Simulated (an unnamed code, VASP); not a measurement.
One calculation of TePb, two programs

Contents of INCAR:

```
PREC = Accurate
ENCUT = 450
EDIFF = 1E-7
ISMEAR = 0
SIGMA = 0.02
LREAL = F
LASPH = T
NELM = 120
ALGO = Normal
ISIF = 2
LWAVE = F
LCHARG = F
IBRION = 2
NSW = 60
EDIFFG = -0.002
GGA_COMPAT = F
NELMIN = 4
```

KPOINTS

```
Automatic mesh
0
Gamma
  8 8 8
```

Contents of POSCAR:

```
TePb
1.0
    0.0000000000      3.1588810034      3.1588810034
    3.1588810034      0.0000000000      3.1588810034
    3.1588810034      3.1588810034      0.0000000000
Pb Te
1 1
Direct
    0.0000000000      0.0000000000      0.0000000000
    0.5000000000      0.5000000000      0.5000000000
```

Input for the unnamed code:

```yaml
crystal:
  lattice:
    - [0.0, 3.1588810034, 3.1588810034]
    - [3.1588810034, 0.0, 3.1588810034]
    - [3.1588810034, 3.1588810034, 0.0]
  atoms:
    - { symbol: Pb, position: [0.0, 0.0, 0.0] }
    - { symbol: Te, position: [0.5, 0.5, 0.5] }
basis:
  ecutwfc: 420
kpoints:
  mp_grid: { grid: [8, 8, 8] }
hamiltonian:
  xc: lda
  pseudopotentials: { kind: paw, paw: { folder: soft_1 } }
scf:
  occupations: { method: gaussian, width: 0.02 }
output:
  forces: true
  stress: true
  eigenvalues: true
relax:
  adjacent_minimum: "off"
  f_tol: 0.002
  max_steps: 40
```

Change from the starting cell: strained cell.

Alike in both runs: task relaxation of the atoms; functional LDA; k mesh 8 × 8 × 8; occupations gaussian, width 0.02 eV; no spin polarisation.

|  | VASP | unnamed code |
| --- | --- | --- |
| version | VASP 6.6.1 | unnamed code |
| potentials or method | VASP PAW LDA potentials, release 64 (Pb_d, Te), cutoff 450 eV | scalar-relativistic, plane waves, PAW |
| valence electrons in the cell | 20 | 30 |

|  | VASP | unnamed code | unnamed code less VASP |
| --- | --- | --- | --- |
| gap on the k mesh at the Fermi level, each at its own relaxed structure (eV) | 0.48 | 0.51 | +0.023 |

LDA's correlation is that of Perdew and Zunger in VASP and of Perdew and Wang (1992) in the unnamed code. VASP's potentials hold 20 valence electrons a cell and the unnamed code's 30, so a difference there can come from the potentials and not from the codes. The unnamed code's warnings: stress scf threshold loose.

Neither program's run includes spin-orbit coupling. Noted on VASP's run: the relaxation stopped at its first step, so nothing moved.

How long it took:

- unnamed code: 0.8 s of wall time on 4 threads of an Intel Xeon Platinum 8559C (Emerald Rapids), started by `dft run input.yaml --threads 4 --pin off --max-ram 10240MiB --backend cpu --events-out ev --progress --plain --runs-dir out`.

Each time is that of a single run on a host shared with other jobs, which can slow it. The unnamed code's time covers its whole relaxation. The unnamed code was a development build.
